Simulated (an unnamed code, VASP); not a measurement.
Two plane-wave programs on GaN

POSCAR

```
GaN
1.0
    0.0000000000      2.2535006075      2.2535006075
    2.2535006075      0.0000000000      2.2535006075
    2.2535006075      2.2535006075      0.0000000000
Ga N
1 1
Direct
    0.0000000000      0.0000000000      0.0000000000
    0.2500000000      0.2500000000      0.2500000000
```

Contents of INCAR.step1:

```
SYSTEM = GaN
ALGO     = Normal         ! electronic algorithm
EDIFF    = 1E-5           ! SCF threshold, eV
ENCUT    = 1460           ! plane-wave cutoff, eV
GGA      = PE             ! functional
GGA_COMPAT= .False.      
ISMEAR   = -1             ! smearing method
LASPH    = .True.         ! aspherical terms in the spheres
LCHARG   = .False.        ! write CHGCAR
LREAL    = .False.        ! projectors in reciprocal space
LWAVE    = .True.         ! write WAVECAR
NBANDS   = 16             ! bands
NELM     = 120            ! most SCF steps
PREC     = Accurate       ! precision mode
SIGMA    = 0.05           ! smearing width, eV
```

File INCAR.step2:

```
SYSTEM = GaN
ALGO     = Normal         ! electronic algorithm
BPARAM   = 11.95        
CPARAM   = 0.0093       
EDIFF    = 1E-6           ! SCF threshold, eV
ENCUT    = 1460           ! plane-wave cutoff, eV
GGA_COMPAT= .False.      
ISIF     = 2              ! what is computed and relaxed
ISMEAR   = -1             ! smearing method
ISTART   = 1            
IVDW_NL  = 2            
LASPH    = .True.         ! aspherical terms in the spheres
LCHARG   = .False.        ! write CHGCAR
LMIXTAU  = .True.       
LREAL    = .False.        ! projectors in reciprocal space
LUSE_VDW = .True.       
LWAVE    = .False.        ! write WAVECAR
METAGGA  = R2SCAN         ! meta-GGA
NBANDS   = 16             ! bands
NELM     = 120            ! most SCF steps
PREC     = Accurate       ! precision mode
SIGMA    = 0.05           ! smearing width, eV
```

Contents of KPOINTS:

```
k-points
0
Gamma
  10 10 10
  0 0 0
```

Contents of input.yaml:

```yaml
crystal:
  lattice:
    - [0.0, 2.2535006075, 2.2535006075]
    - [2.2535006075, 0.0, 2.2535006075]
    - [2.2535006075, 2.2535006075, 0.0]
  atoms:
    - { symbol: Ga, position: [0.0, 0.0, 0.0] }
    - { symbol: "N", position: [0.25, 0.25, 0.25] }
hamiltonian:
  xc: r2scan
  pseudopotentials: { kind: paw }
  dispersion: rvv10
kpoints:
  mp_grid: { grid: [10, 10, 10] }
scf:
  occupations: { method: fermi_dirac, width: 0.05 }
output:
  forces: true
  stress: true
  eigenvalues: true
```

Alike in both runs: task single point; functional r2SCAN; dispersion rVV10; k mesh 10 × 10 × 10; occupations fermi-dirac, width 0.05 eV; no spin polarisation.

```csv
,VASP,unnamed code
version,VASP 6.6.1,unnamed code
potentials or method,"VASP PAW PBE potentials, release 64 (Ga_d, N_h)",unnamed-code PAW
plane-wave cutoff (eV),1460,500
valence electrons in the cell,18,18
```

```tsv
	VASP	unnamed code	unnamed code less VASP
gap on the k mesh at the Fermi level (eV)	2.08	2.09	+0.008
least direct gap on the mesh (eV)	2.08	2.09	+0.008
pressure (GPa)	-1.5	-2.4	-0.93
```

VASP's potentials were made for PBE, not for r2SCAN.

Cost of the runs:

|  | VASP | unnamed code |
| --- | --- | --- |
| wall time | not given | 2.1 s |
| run on | 1 core | 2 threads |
| processor | Intel Xeon Platinum 8375C (Ice Lake) | AMD EPYC 7B13 (Zen 3) |
| launch command | `mpirun -np 1 vasp_std > vasp.out` | `dft run input.yaml --threads 2 --pin off --max-ram 5120MiB --backend cpu --events-out ev --progress --plain --runs-dir out` |

Each time is that of a single run on a host shared with other jobs, which can slow it. A time includes anything else that the run computed. The unnamed code was a development build.
